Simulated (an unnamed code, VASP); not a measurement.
Mo in VASP and in the unnamed code

Contents of INCAR:

```
SYSTEM = Mo
ALGO     = Fast           ! electronic algorithm
EDIFF    = 1E-6           ! SCF threshold, eV
ENCUT    = 520            ! plane-wave cutoff, eV
GGA      = PS             ! functional
ISIF     = 2              ! what is computed and relaxed
ISMEAR   = 0              ! smearing method
LASPH    = .True.         ! aspherical terms in the spheres
LCHARG   = .True.         ! write CHGCAR
LELF     = .True.         ! ELF
LREAL    = .False.        ! projectors in reciprocal space
LVHAR    = .True.       
LWAVE    = .False.        ! write WAVECAR
NBANDS   = 36             ! bands
NELM     = 100            ! most SCF steps
PREC     = Accurate       ! precision mode
SIGMA    = 0.15           ! smearing width, eV
```

File KPOINTS:

```
k-points
0
Gamma
  18 18 6
  0 0 0
```

POSCAR

```
Mo
1.0
   -1.5710000000      1.5710000000     -1.5710000000
   -1.5710000000     -1.5710000000      1.5710000000
    0.0000000000     10.5266406871     10.5266406871
Mo
4
Direct
    0.0000000000      0.0000000000      0.5223413778
    0.5000000000      0.5000000000      0.0746201968
    0.0000000000      0.0000000000      0.2238605905
    0.5000000000      0.5000000000      0.3731009841
```

Input for the unnamed code:

```yaml
crystal:
  lattice:
    - [-1.571, 1.571, -1.571]
    - [-1.571, -1.571, 1.571]
    - [0.0, 10.5266406871, 10.5266406871]
  atoms:
    - { symbol: Mo, position: [0.0, 0.0, 0.5223413778] }
    - { symbol: Mo, position: [0.5, 0.5, 0.0746201968] }
    - { symbol: Mo, position: [0.0, 0.0, 0.2238605905] }
    - { symbol: Mo, position: [0.5, 0.5, 0.3731009841] }
basis:
  ecutwfc: 420
kpoints:
  mp_grid: { grid: [18, 18, 6] }
hamiltonian:
  xc: pbesol
scf:
  occupations: { method: gaussian, width: 0.15 }
output:
  forces: true
  stress: true
  eigenvalues: true
```

Alike in both runs: task single point; functional PBEsol; k mesh 18 × 18 × 6; occupations gaussian, width 0.15 eV; no spin polarisation.

|  | VASP | unnamed code |
| --- | --- | --- |
| version | VASP 6.6.1 | unnamed code |
| potentials or method | VASP PAW PBE potentials, release 64 (Mo_sv) | scalar-relativistic, plane waves, PAW |
| plane-wave cutoff (eV) | 520 | 420 |
| valence electrons in the cell | 56 | 56 |

The unnamed code gave:

* gap on the k mesh at the Fermi level (eV): none
* rms of the force components (eV/Å): 0.404

Question: Which values does VASP return?

Answer: gap on the k mesh at the Fermi level (eV): none; rms of the force components (eV/Å): 0.398.

VASP's potentials were made for PBE, not for PBEsol. Atom by atom the forces differ by 0.009 eV/Å (rms over components). A gap of «none» marks a metal or a gap that the smearing closes. With one functional, cell and mesh, what is left measures potentials, basis and numerics.

Cost of the runs:

- unnamed code: 36 s of wall time on 2 threads of an Intel Xeon Platinum 8259CL (Skylake/Cascade Lake), started by `dft run input.yaml --threads 2 --pin off --max-ram 5120MiB --backend cpu --events-out ev --progress --plain --runs-dir out`.

Each time is that of a single run on a shared host, so it is rough. A time includes anything else that the run computed. The unnamed code was a development build. These times show the scale of the cost.
